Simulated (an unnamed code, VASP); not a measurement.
One calculation of ZnSeS, two programs

```xyz
6
Lattice="4.0217 0.0321 0.0050 -1.8151 4.9230 0.0038 -0.9137 -2.4186 7.6542" Properties=species:S:1:pos:R:3 pbc="T T T"
Zn    1.1253   -2.1550    7.3236
Zn    2.4312    1.8048    3.3808
Se   -1.0049    2.1750    1.0517
Se   -0.2427    3.2349    4.9668
S    -1.7059    4.2944    0.5874
S     0.5095    1.1041    4.4024
```

Change from the starting cell: the structure that the rattled cell fell into.

Alike in both runs: functional PBE; k mesh 8 × 6 × 4; occupations gaussian, width 0.02 eV; no spin polarisation.

The unnamed code relaxed the structure, and its values are those at the end. VASP's run is a single point on that final structure, the one shown.

|  | VASP | unnamed code |
| --- | --- | --- |
| version | VASP 6.6.1 | unnamed code |
| potentials or method | VASP PAW PBE potentials, release 64 (Zn, Se, S) | scalar-relativistic, plane waves, PAW |
| plane-wave cutoff (eV) | 520 | 420 |
| valence electrons in the cell | 48 | 68 |

```csv
,VASP,unnamed code,unnamed code less VASP
gap on the k mesh at the Fermi level (eV),0.83,0.82,-0.010
least direct gap on the mesh (eV),1.04,1.03,-0.012
pressure (GPa),0.1,0.0,-0.09
rms of the force components (eV/Å),0.013,0.004,-0.0094
```

The functional is the same, so the differences come from potentials, cutoffs and numerics. VASP's potentials hold 48 valence electrons a cell and the unnamed code's 68, so a difference there can come from the potentials and not from the codes.

How long it took:

- unnamed code: 191 s of wall time on 1 thread of an Intel Xeon Gold 6455B (Sapphire Rapids), started by `dft run input.yaml --threads 1 --pin off --max-ram 2560MiB --backend cpu --events-out ev --progress --plain --runs-dir out`.

Each time is that of a single run on a shared host, so it is rough. The unnamed code's time covers its whole relaxation, of 6 steps. The unnamed code was a development build. These times show the scale of the cost.
